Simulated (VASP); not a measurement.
**NbAs: single point with PBE**

Crystal: NbAs.

```
CELL_PARAMETERS angstrom
-1.72585 1.72585 5.84000
1.72585 -1.72585 5.84000
1.72585 1.72585 -5.84000
ATOMIC_POSITIONS crystal
Nb 0.75000 0.75000 0.00000
Nb 0.50000 0.00000 0.50000
As 0.16600 0.16600 0.00000
As 0.91600 0.41600 0.50000
```

| Quantity | Value |
| --- | --- |
| Program | VASP 6.6.1 |
| Task | single point |
| Functional | PBE |
| Potentials or basis | VASP PAW PBE potentials, release 64 (Nb_sv, As) |
| Cutoff | 520 eV |
| k mesh | 15 × 15 × 15 |
| Occupations | fermi-dirac, width 0.08 eV |
| Spin | no spin polarisation |
| Dipole correction | no |
| k mesh for the DOS | 23 × 23 × 23 |
| Occupations for the DOS | tetrahedron |
| Further INCAR settings | ALGO = Normal; EDIFF = 1e-06 |

The valence electrons inside the program's atomic spheres are Nb 10.64; As 2.92.

Levels at points of the mesh, in eV from the Fermi level:
```tsv
k point	band 14	band 15	band 16	band 17	band 18	band 19	band 20	band 21	band 22
(0.00, 0.00, 0.00)	-2.28	-2.06	-1.70	-1.41	-1.41	0.70	1.27	2.41	2.99
```

Run time: 71 min on 1 thread of Intel(R) Xeon(R) 6975P-C (Granite Rapids) (shared host), peak memory 1.4 GiB.
